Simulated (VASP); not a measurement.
RuC18, 19 atoms in the cell. The cell holds a slab with vacuum, 19 atoms: a = 7.398 Å, b = 7.398 Å, c = 13.000 Å, α = 90.00°, β = 90.00°, γ = 120.00°. 

| Item | Value |
| --- | --- |
| Program | VASP 6.6.1 |
| Task | single point |
| Functional | PBE |
| Potentials or basis | VASP PAW PBE potentials, release 64 (C, Ru_pv) |
| Cutoff | 520 eV |
| k mesh | 2 × 2 × 1 |
| Occupations | gaussian, width 0.02 eV |
| Spin | no spin polarisation |
| Dipole correction | no |
| Further INCAR settings | LREAL = Auto; ALGO = Normal; EDIFF = 1e-06; NBANDS = 58 |

Potentials or basis: VASP PAW PBE potentials, release 64 (C, Ru_pv).

Launch:

```bash
$ cat potpaw_PBE.64/C/POTCAR potpaw_PBE.64/Ru_pv/POTCAR > POTCAR
$ mpirun -np 1 vasp_std > vasp.out
```

Hardware: 1 thread of AMD EPYC 9R45 96-Core Processor (Zen 5) (shared host).

Task: How long does it take, and how much memory?

Result: Wall time 3 min on 1 thread of AMD EPYC 9R45 96-Core Processor (Zen 5), on a shared host, peak memory 0.61 GiB. Counts: scf iterations 27, k points 4.
